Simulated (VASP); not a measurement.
A run of VASP 6.6.1:

Contents of POSCAR:

```
SiC
1.0
    3.0900000000      0.0000000000      0.0000000000
   -1.5450000000      2.6760184977      0.0000000000
    0.0000000000      0.0000000000     14.0000000000
Si C
1 1
Direct
    0.3333330000      0.6666670000      0.5000000000
    0.6666670000      0.3333330000      0.5000000000
```

The input INCAR.step1:

```
SYSTEM = SiC
PREC     = Accurate       ! precision mode
ENCUT    = 580            ! plane-wave cutoff, eV
ISMEAR   = 0              ! smearing method
SIGMA    = 0.03           ! smearing width, eV
LREAL    = .False.        ! projectors in reciprocal space
LASPH    = .True.         ! aspherical terms in the spheres
NELM     = 120            ! most SCF steps
LDIPOL   = .True.       
IDIPOL   = 3            
DIPOL    = 0.5 0.5 0.500
NBANDS   = 11             ! bands
GGA      = PE             ! functional
ALGO     = Normal         ! electronic algorithm
EDIFF    = 1E-5           ! SCF threshold, eV
LWAVE    = .True.         ! write WAVECAR
LCHARG   = .False.        ! write CHGCAR
GGA_COMPAT= .False.      
NELMDL   = -8
```

The input INCAR.step2:

```
SYSTEM = SiC
PREC     = Accurate       ! precision mode
ENCUT    = 580            ! plane-wave cutoff, eV
EDIFF    = 1E-6           ! SCF threshold, eV
ISMEAR   = 0              ! smearing method
SIGMA    = 0.03           ! smearing width, eV
LREAL    = .False.        ! projectors in reciprocal space
LASPH    = .True.         ! aspherical terms in the spheres
NELM     = 120            ! most SCF steps
ALGO     = Normal         ! electronic algorithm
ISIF     = 2              ! what is computed and relaxed
LWAVE    = .False.        ! write WAVECAR
LCHARG   = .False.        ! write CHGCAR
LDIPOL   = .True.       
IDIPOL   = 3            
DIPOL    = 0.5 0.5 0.500
METAGGA  = R2SCAN         ! meta-GGA
LMIXTAU  = .True.       
LUSE_VDW = .True.       
IVDW_NL  = 2            
BPARAM   = 11.95        
CPARAM   = 0.0093       
NBANDS   = 11             ! bands
ISTART   = 1            
GGA_COMPAT= .False.
```

The input KPOINTS:

```
Automatic mesh
0
Gamma
  12 12 1
  0 0 0
```

Potentials or basis: VASP PAW PBE potentials, release 64 (Si, C).

Command:

```console
$ cat potpaw_PBE.64/Si/POTCAR potpaw_PBE.64/C/POTCAR > POTCAR
$ cp INCAR.step1 INCAR
$ mpirun -np 1 vasp_std > vasp.out
$ cp INCAR.step2 INCAR
$ mpirun -np 1 vasp_std > vasp.out
```

Hardware: 1 thread of Intel(R) Xeon(R) 6975P-C (Granite Rapids), with other jobs on the host.

**Question.** Estimate the wall time of this run.

**Answer.** Wall time 2.1 min on 1 thread of Intel(R) Xeon(R) 6975P-C (Granite Rapids), with other jobs on the host, peak memory 0.49 GiB. Counts: k points 19.
